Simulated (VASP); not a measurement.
## InAs: single point with PBE

The system is InAs, a slab with vacuum.

```
CELL_PARAMETERS angstrom
4.37457 0.00000 0.00000
0.00000 6.18657 0.00000
0.00000 0.00000 32.90679
ATOMIC_POSITIONS crystal
In 0.00000 0.90272 0.20773
In 0.50000 0.32935 0.25518
In 0.00000 0.83268 0.32746
In 0.50000 0.33261 0.38993
In 0.00000 0.82914 0.46221
In 0.50000 0.40246 0.50967
As 0.50000 0.11142 0.18448
As 0.00000 0.57969 0.26049
As 0.50000 0.08453 0.32361
As 0.00000 0.58448 0.39377
As 0.50000 0.07949 0.45689
As 0.00000 0.61121 0.53291
```

```json
{
  "Program": "VASP 6.6.1",
  "Task": "single point",
  "Functional": "PBE",
  "Potentials or basis": "VASP PAW PBE potentials, release 64 (In_d, As)",
  "Cutoff": "400 eV",
  "k mesh": "8 × 6 × 1",
  "Occupations": "gaussian, width 0.05 eV",
  "Spin": "no spin polarisation",
  "Dipole correction": "yes",
  "Further INCAR settings": "ALGO = Normal; EDIFF = 1e-06; NBANDS = 66; NELMDL = -8"
}
```

```json
{"Largest force": "0.017 eV/Å", "Band gap on the k mesh": "0.49 eV"}
```

Forces on the atoms (eV/Å):
```
In   0.000 -0.001  0.003
In   0.000 -0.001  0.002
In   0.000  0.003  0.002
In   0.000  0.004 -0.003
In   0.000 -0.001 -0.003
In   0.000  0.001 -0.004
As   0.000  0.003 -0.017
As   0.000 -0.005  0.000
As   0.000  0.000 -0.001
As   0.000 -0.001  0.002
As   0.000 -0.004  0.000
As   0.000  0.002  0.017
```

Levels at points of the mesh, in eV from the valence-band top:
```csv
k point,band 52,band 53,band 54,band 55,band 56,band 57
"(0.00, 0.00, 0.00)",-0.36,-0.20,0.00,0.49,1.30,1.71
"(0.50, 0.00, 0.00)",-1.37,-0.87,-0.87,1.16,1.16,2.02
"(0.00, 0.50, 0.00)",-0.82,-0.71,-0.71,1.04,1.04,1.60
"(0.50, 0.50, 0.00)",-1.07,-0.74,-0.74,1.14,1.14,2.39
```

It took 56 min on 1 thread of Intel Xeon 8259CL, with other jobs on the host, peak memory 0.93 GiB.

Caveat: spin-orbit coupling is left out, which moves the levels of the heavy elements.
